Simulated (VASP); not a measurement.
# WS2 (P6_3/mmc) in VASP: a series of runs, part 2 of 2

VASP 6.6.1.

## Step 3: Single point, PBEsol+D3(BJ)

This run uses another cell than the first one, of 16.49 Å³/atom, 0.966 times its volume.

INCAR

```
  PREC = Accurate
  ENCUT = 520
  EDIFF = 1E-7
  ISMEAR = 0
  SIGMA = 0.02
  LREAL = F
  LASPH = T
  NELM = 60
  ALGO = Normal
  ISIF = 2
  LWAVE = F
  LCHARG = T
  GGA = PS
  IVDW = 12
  LELF = T
  LVHAR = T
  NBANDS = 35
```

KPOINTS

```
regular mesh
0
Gamma
  12 12 4
```

POSCAR

```
WS2
1.0
    3.1147449149      0.0000000000      0.0000000000
   -1.5573724574      2.6974482226      0.0000000000
    0.0000000000      0.0000000000     11.7733990136
W S
2 4
Direct
    0.3333333333      0.6666666667      0.7499973290
    0.6666666667      0.3333333333      0.2500026710
    0.3333333333      0.6666666667      0.1164676246
    0.6666666667      0.3333333333      0.6164625732
    0.3333333333      0.6666666667      0.3835374268
    0.6666666667      0.3333333333      0.8835323754
```

Potentials or basis: VASP PAW PBE potentials, release 64 (W_sv, S).

Run with:

```sh
cat potpaw_PBE.64/W_sv/POTCAR potpaw_PBE.64/S/POTCAR > POTCAR
mpirun -np 1 vasp_std > vasp.out
```

Wall time 3.8 min (1 thread of Intel Xeon 6975P-C, shared host); peak memory 0.35 GiB.

The run converged. Its results:

```
Free energy                : -52.9453 eV
Pressure                   : 0.2 GPa
Largest force              : 0.020 eV/Å
Band gap on the k mesh     : 0.68 eV, indirect (least direct gap 1.93 eV)
Dispersion energy per atom : -0.416 eV
```

Forces on the atoms (eV/Å):
```
W    0.000  0.000  0.000
W    0.000  0.000  0.000
S    0.000  0.000 -0.020
S    0.000  0.000 -0.020
S    0.000  0.000  0.020
S    0.000  0.000  0.020
```

Levels at points of the mesh, in eV from the valence-band top:
```
           k point  band 23  band 24  band 25  band 26  band 27  band 28  band 29  band 30
(0.00, 0.00, 0.00)    -2.27    -1.58    -1.26     0.00     2.22     2.22     2.24     2.24
(0.50, 0.00, 0.00)    -2.14    -2.00    -1.77    -1.71     2.32     2.40     2.44     2.96
(0.00, 0.00, 0.50)    -2.32    -2.32    -0.31    -0.31     2.21     2.21     2.21     2.21
(0.50, 0.00, 0.50)    -1.95    -1.95    -1.82    -1.82     2.35     2.35     2.75     2.75
```

Caveat: the PAW data sets were made with another functional, which shifts forces and pressure a little; spin-orbit coupling is left out, which moves the levels of the heavy elements. A hybrid or GW would open this gap; PBEsol tends to underestimate it.

## Step 4: Relaxation of cell and atoms, PBEsol+D3(BJ), target pressure 2 GPa, at which the enthalpy is minimised

This run uses another cell than the first one, of 16.17 Å³/atom, 0.948 times its volume.

INCAR

```
PREC = Accurate ; ENCUT = 600
EDIFF = 1E-7 ; ISMEAR = 0
SIGMA = 0.02 ; LREAL = False
LASPH = True ; NELM = 100
ALGO = Normal ; ISIF = 3
LWAVE = False ; LCHARG = False
GGA = PS ; IVDW = 12
IBRION = 2 ; NSW = 70
EDIFFG = -0.008 ; PSTRESS = 20.0
```

KPOINTS

```
Automatic mesh
0
Gamma
  12 12 4
```

Changes to POSCAR since step 3:

```diff
@@ -2,5 +2,5 @@
 1.0
-    3.1147449149      0.0000000000      0.0000000000
-   -1.5573724574      2.6974482226      0.0000000000
-    0.0000000000      0.0000000000     11.7733990136
+    3.0948145060      0.0000000000      0.0000000000
+   -1.5474072530      2.6801879822      0.0000000000
+    0.0000000000      0.0000000000     11.6980642228
 W S
```

Run with:

```sh
cat potpaw_PBE.64/W_sv/POTCAR potpaw_PBE.64/S/POTCAR > POTCAR
mpirun -np 1 vasp_std > vasp.out
```

Wall time 22 min (1 thread of Intel Xeon Platinum 8488C (Sapphire Rapids), shared host); peak memory 0.4 GiB.

The run converged. Its results:

| Property | Result |
| --- | --- |
| Free energy | -52.9323 eV |
| Relaxed volume | 16.10 Å³/atom |
| Relaxed cell | a = 3.101 Å, b = 3.101 Å, c = 11.602 Å, α = 90.00°, β = 90.00°, γ = 120.00° |
| Space group after relaxing (to 0.05 Å) | P6_3/mmc (No. 194) |
| Energy change on relaxing (the enthalpy is what falls) | -1.7 meV/atom |
| Ionic steps | 11 |
| Pressure after relaxing | 2.0 GPa |
| Band gap on the k mesh | 0.58 eV, indirect (least direct gap 1.97 eV) |
| Dispersion energy per atom | -0.427 eV |

The path:
| step | energy change (eV) | largest force (eV/Å) | pressure (GPa) | volume (Å³) |
| --- | --- | --- | --- | --- |
| 1 | 0.0000 | 0.3765 | 4.01 | 97.03 |
| 2 | 0.0088 | 0.5703 | -3.72 | 99.91 |
| 3 | -0.0194 | 0.0868 | 1.66 | 97.86 |
| 4 | -0.0181 | 0.0674 | 1.73 | 97.56 |
| 5 | -0.0138 | 0.0278 | 1.95 | 96.98 |
| 6 | 0.0016 | 0.0557 | 2.44 | 95.83 |
| 7 | -0.0090 | 0.0022 | 2.14 | 96.53 |
| 8 | -0.0113 | 0.0225 | 1.67 | 96.72 |
| 9 | -0.0103 | 0.0120 | 1.91 | 96.62 |
| 10 | -0.0086 | 0.0399 | 2.26 | 96.50 |
| 11 | -0.0099 | 0.0016 | 2.00 | 96.59 |

Final structure:
```yaml
crystal:
  lattice:
    - [3.10056, 0.00000, 0.00000]
    - [-1.55028, 2.68516, 0.00000]
    - [0.00000, 0.00000, 11.60169]
  atoms:
    - { symbol: W, position: [0.33333, 0.66667, 0.75000] }
    - { symbol: W, position: [0.66667, 0.33333, 0.25000] }
    - { symbol: S, position: [0.33333, 0.66667, 0.11428] }
    - { symbol: S, position: [0.66667, 0.33333, 0.61427] }
    - { symbol: S, position: [0.33333, 0.66667, 0.38573] }
    - { symbol: S, position: [0.66667, 0.33333, 0.88572] }
```

Levels at points of the mesh, in eV from the valence-band top:
| k point | band 24 | band 25 | band 26 | band 27 | band 28 | band 29 |
| --- | --- | --- | --- | --- | --- | --- |
| (0.00, 0.00, 0.00) | -1.70 | -1.17 | 0.00 | 2.14 | 2.14 | 2.21 |
| (0.50, 0.00, 0.00) | -2.11 | -1.77 | -1.76 | 2.33 | 2.38 | 2.41 |
| (0.00, 0.00, 0.50) | -2.35 | -0.30 | -0.30 | 2.17 | 2.17 | 2.17 |
| (0.50, 0.00, 0.50) | -1.99 | -1.90 | -1.90 | 2.36 | 2.36 | 2.74 |

Caveat: the cell is relaxed towards a set pressure, so the enthalpy falls and the energy may rise; the PAW data sets were made with another functional, which shifts forces and pressure a little; spin-orbit coupling is left out, which moves the levels of the heavy elements. A k mesh can miss the band edges.

## Step 5: Single point, PBEsol+D3(BJ) (biaxial strain in the a-b plane: -2.0 %)

INCAR

```
PREC     = Accurate       # precision mode
ENCUT    = 520            # plane-wave cutoff, eV
EDIFF    = 1E-6           # SCF threshold, eV
ISMEAR   = 0              # smearing method
SIGMA    = 0.02           # smearing width, eV
LREAL    = F              # projectors in reciprocal space
LASPH    = T              # aspherical terms in the spheres
NELM     = 80             # most SCF steps
ALGO     = Normal         # electronic algorithm
ISIF     = 2              # what is computed and relaxed
LWAVE    = F              # write WAVECAR
LCHARG   = T              # write CHGCAR
GGA      = PS             # functional
IVDW     = 12             # dispersion correction
LELF     = T              # ELF
LVHAR    = T            
NBANDS   = 35             # bands
```

KPOINTS

```
regular mesh
0
Gamma
  12 12 4
```

POSCAR

```
WS2
1.0
    3.0522995749      0.0000000000      0.0000000000
   -1.5261497875      2.6433689719      0.0000000000
    0.0000000000      0.0000000000     11.9183938886
W S
2 4
Direct
    0.3333333333      0.6666666667      0.7499960427
    0.6666666667      0.3333333333      0.2500039573
    0.3333333333      0.6666666667      0.1159101659
    0.6666666667      0.3333333333      0.6159021297
    0.3333333333      0.6666666667      0.3840978703
    0.6666666667      0.3333333333      0.8840898341
```

Run with:

```sh
cat potpaw_PBE.64/W_sv/POTCAR potpaw_PBE.64/S/POTCAR > POTCAR
mpirun -np 1 vasp_std > vasp.out
```

Run time: 5.2 min. Hardware: 1 thread of AMD EPYC 7R43 (Zen 3), shared host; peak memory 0.29 GiB.

Results (log left out):

```yaml
Free_energy: -52.8563 eV
Pressure: 4.5 GPa
Largest_force: 0.004 eV/Å
Band_gap_on_the_k_mesh: 0.74 eV, indirect (least direct gap 1.97 eV)
Dispersion_energy_per_atom: -0.428 eV
```

Forces in eV/Å, atoms in the order of the input:
```
W    0.000  0.000  0.000
W    0.000  0.000  0.000
S    0.000  0.000  0.004
S    0.000  0.000  0.004
S    0.000  0.000 -0.004
S    0.000  0.000 -0.004
```

Stress tensor (GPa, compression positive):
```
 7.05  0.00  0.00
 0.00  7.05  0.00
 0.00  0.00 -0.58
```

Levels at points of the mesh, in eV from the valence-band top:
```tsv
k point	band 24	band 25	band 26	band 27	band 28	band 29
(0.00, 0.00, 0.00)	-1.74	-1.33	0.00	2.54	2.54	2.63
(0.50, 0.00, 0.00)	-1.73	-1.61	-1.36	2.64	2.88	2.94
(0.00, 0.00, 0.50)	-1.88	-0.36	-0.36	2.59	2.59	2.59
(0.50, 0.00, 0.50)	-1.69	-1.55	-1.55	2.90	2.90	3.02
```

Caveat: the cell differs from its parent crystal (biaxial strain in the a-b plane: -2.0 %); the PAW data sets were made with another functional, which shifts forces and pressure a little; spin-orbit coupling is left out, which moves the levels of the heavy elements. A k mesh can miss the band edges.

## Step 6: Single point, PBEsol+D3(BJ) (biaxial strain in the a-b plane: -1.0 %, then relaxed in part)

INCAR

```
PREC = Accurate
ENCUT = 520
EDIFF = 1E-6
ISMEAR = 0
SIGMA = 0.02
LREAL = False
LASPH = True
NELM = 80
ALGO = Normal
ISIF = 2
LWAVE = False
LCHARG = False
GGA = PS
IVDW = 12
NBANDS = 35
```

KPOINTS is that of step 5.

Changes to POSCAR since step 5:

```diff
@@ -2,5 +2,5 @@
 1.0
-    3.0522995749      0.0000000000      0.0000000000
-   -1.5261497875      2.6433689719      0.0000000000
-    0.0000000000      0.0000000000     11.9183938886
+    3.0834454890      0.0000000000      0.0000000000
+   -1.5417227445      2.6703421246      0.0000000000
+    0.0000000000      0.0000000000     11.8126734316
 W S
```

Potentials or basis: VASP PAW PBE potentials, release 64 (W_sv, S).

Run with:

```sh
cat potpaw_PBE.64/W_sv/POTCAR potpaw_PBE.64/S/POTCAR > POTCAR
mpirun -np 1 vasp_std > vasp.out
```

Run time: 4.9 min. Hardware: 1 thread of AMD EPYC 7R43 (Zen 3), shared host; peak memory 0.29 GiB.

Results (log left out):

```yaml
Free_energy: -52.9228 eV
Pressure: 2.4 GPa
Largest_force: 0.020 eV/Å
Band_gap_on_the_k_mesh: 0.69 eV, indirect (least direct gap 2.05 eV)
Dispersion_energy_per_atom: -0.423 eV
```

Forces on the atoms (eV/Å):
```
W    0.000  0.000  0.000
W    0.000  0.000  0.000
S    0.000  0.000 -0.020
S    0.000  0.000 -0.020
S    0.000  0.000  0.020
S    0.000  0.000  0.020
```

Stress tensor (GPa, compression positive):
```
3.56 0.00 0.00
0.00 3.56 0.00
0.00 0.00 0.17
```

Levels at points of the mesh, in eV from the valence-band top:
```
           k point  band 22  band 23  band 24  band 25  band 26  band 27  band 28  band 29  band 30  band 31
(0.00, 0.00, 0.00)    -2.09    -2.09    -1.68    -1.29     0.00     2.35     2.35     2.40     2.40     2.42
(0.50, 0.00, 0.00)    -2.96    -1.97    -1.94    -1.68    -1.59     2.52     2.57     2.64     3.04     3.14
(0.00, 0.00, 0.50)    -2.14    -2.14    -2.14    -0.33    -0.33     2.37     2.37     2.37     2.37     2.56
(0.50, 0.00, 0.50)    -3.19    -1.78    -1.78    -1.78    -1.78     2.60     2.60     2.88     2.88     3.42
```

Caveat: the cell differs from its parent crystal (biaxial strain in the a-b plane: -1.0 %, then relaxed in part); the PAW data sets were made with another functional, which shifts forces and pressure a little; spin-orbit coupling is left out, which moves the levels of the heavy elements.

## Step 7: Summary

| task | cell | cutoff (eV) | gap on the mesh (eV) | pressure (GPa) | largest force (eV/Å) |
| --- | --- | --- | --- | --- | --- |
| single point | a = 3.131, b = 3.131, c = 12.058 Å, angles 90.0, 90.0, 120.0°, 6 atoms | 520 | 0.83 | -1.9 | 0.02 |
| single point | a = 3.115, b = 3.115, c = 11.773 Å, angles 90.0, 90.0, 120.0°, 6 atoms | 520 | 0.68 | 0.2 | 0.02 |
| relaxation of cell and atoms | relaxed to 2 GPa from a = 3.095, b = 3.095, c = 11.698 Å, angles 90.0, 90.0, 120.0°, 6 atoms | 600 | 0.58 | 2.0 | - |
| single point | a = 3.052, b = 3.052, c = 11.918 Å, angles 90.0, 90.0, 120.0°, 6 atoms | 520 | 0.74 | 4.5 | - |
| single point | a = 3.083, b = 3.083, c = 11.813 Å, angles 90.0, 90.0, 120.0°, 6 atoms | 520 | 0.69 | 2.4 | 0.02 |

Alike in all rows: level PBEsol+D3(BJ); potentials or basis VASP PAW PBE potentials, release 64 (W_sv, S); no spin polarisation; k mesh 12 × 12 × 4; smearing gaussian 0.02 eV.

Caveats: the PAW data sets were made with another functional, which shifts forces and pressure a little; spin-orbit coupling is left out, which moves the levels of the heavy elements; the cell is relaxed towards a set pressure, so the enthalpy falls and the energy may rise (some runs).

Total energies depend on the potentials used, so only differences within one code and one set of settings carry meaning.
